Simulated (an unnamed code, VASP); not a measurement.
# One calculation of Ti, two programs

Contents of INCAR:

```
PREC = Accurate
ENCUT = 520
EDIFF = 1E-6
ISMEAR = -1
SIGMA = 0.05
LREAL = False
LASPH = True
NELM = 150
ALGO = Normal
ISIF = 2
LWAVE = False
LCHARG = False
ISPIN = 2
MAGMOM = 1 1
LORBIT = 11
LMAXMIX = 4
GGA = CA
NBANDS = 23
```

KPOINTS

```
Automatic mesh
0
Gamma
  21 21 12
```

File POSCAR:

```
Ti
1.0
    2.9732651555      0.0000000000      0.0000000000
   -1.4866325778      2.5749231569      0.0000000000
    0.0000000000      0.0000000000      4.7144466161
Ti
2
Direct
    0.3333333333      0.6666666667      0.2500000000
    0.6666666667      0.3333333333      0.7500000000
```

Input for the unnamed code:

```yaml
crystal:
  lattice:
    - [2.9732651555, 0.0, 0.0]
    - [-1.4866325778, 2.5749231569, 0.0]
    - [0.0, 0.0, 4.7144466161]
  atoms:
    - { symbol: Ti, position: [0.3333333333, 0.6666666667, 0.25], spin: 1.0 }
    - { symbol: Ti, position: [0.6666666667, 0.3333333333, 0.75], spin: 1.0 }
hamiltonian:
  xc: lda
  pseudopotentials:
    kind: paw
    paw:
      Ti: "pseudopotentials/Ti.paw"
basis:
  ecutwfc: 420
  fft_grid_basis: typed
kpoints:
  mp_grid: { grid: [21, 21, 12], shift: [0, 0, 0] }
magnetization:
  spin_polarized: true
scf:
  occupations: { method: fermi_dirac, width: 0.05 }
output:
  stress: true
```

Alike in both runs: task single point; functional LDA; k mesh 21 × 21 × 12; occupations fermi-dirac, width 0.05 eV; collinear spin.

|  | VASP | unnamed code |
| --- | --- | --- |
| version | VASP 6.6.1 | unnamed code |
| potentials or method | VASP PAW LDA potentials, release 64 (Ti_sv) | plane waves (420 eV) with PAW, scalar-relativistic |
| plane-wave cutoff (eV) | 520 | 420 |
| valence electrons in the cell | 24 | 24 |

```tsv
	VASP	unnamed code	unnamed code less VASP
pressure (GPa)	-11.8	-11.8	+0.03
traceless stress, the component that is largest in VASP (GPa)	-0.33	-0.34	-0.005
net moment per atom (μB)	0.00	0.00	0.000
```

The unnamed code warns that its potentials were made for another functional, while VASP's fit it. LDA's correlation is that of Perdew and Zunger in VASP and of Perdew and Wang (1992) in the unnamed code. The unnamed code's warnings: seeded moment not kept.
